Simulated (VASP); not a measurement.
Wanted: the native input for a VASP 6.6.1 run.

```
Task                   : single point
Functional             : PBE
Potentials or basis    : VASP PAW PBE potentials, release 64 (Bi_d, H)
Cutoff                 : 520 eV
k mesh                 : 6 × 6 × 4
Occupations            : gaussian, width 0.1 eV
Spin                   : no spin polarisation
Dipole correction      : no
Further INCAR settings : ALGO = Normal; EDIFF = 1e-06; NBANDS = 24
```

The structure of Bi2H3 lies in POSCAR:

```
Bi2H3
1.0
    3.8678146151      0.0000000000      0.0000000000
   -1.9339073076      3.3496257138      0.0000000000
    0.0000000000      0.0000000000      6.0176912667
Bi H
2 3
Direct
    0.3333333333      0.6666666667      0.2450000000
    0.6666666667      0.3333333333      0.7550000000
    0.0000000000      0.0000000000      0.0000000000
    0.3333333333      0.6666666667      0.6450000000
    0.6666666667      0.3333333333      0.3550000000
```

One way to write it, as run:

INCAR

```
ALGO = Normal ; EDIFF = 1E-6
ENCUT = 520 ; GGA = PE
ISIF = 2 ; ISMEAR = 0
LASPH = True ; LCHARG = False
LREAL = False ; LWAVE = False
NBANDS = 24 ; NELM = 100
PREC = Accurate ; SIGMA = 0.1
```

KPOINTS

```
k-points
0
Gamma
  6 6 4
```

Potentials or basis: VASP PAW PBE potentials, release 64 (Bi_d, H).

Command:

```sh
$ cat potpaw_PBE.64/Bi_d/POTCAR potpaw_PBE.64/H/POTCAR > POTCAR
$ mpirun -np 1 vasp_std > vasp.out
```

Results of the run:

```
Pressure               : -1.4 GPa
Largest force          : 0.439 eV/Å
Band gap on the k mesh : zero (an odd number of electrons rules out a gap without spin polarisation)
```

Caveat: spin-orbit coupling is left out, which moves the levels of the heavy elements; an odd number of electrons without spin polarisation forces a metal; a magnetic or distorted state may lie lower.

Run time: 62 s on 1 thread of Intel(R) Xeon(R) Platinum 8175M CPU @ 2.50GHz (Skylake/Cascade Lake) (shared host), peak memory 0.2 GiB.
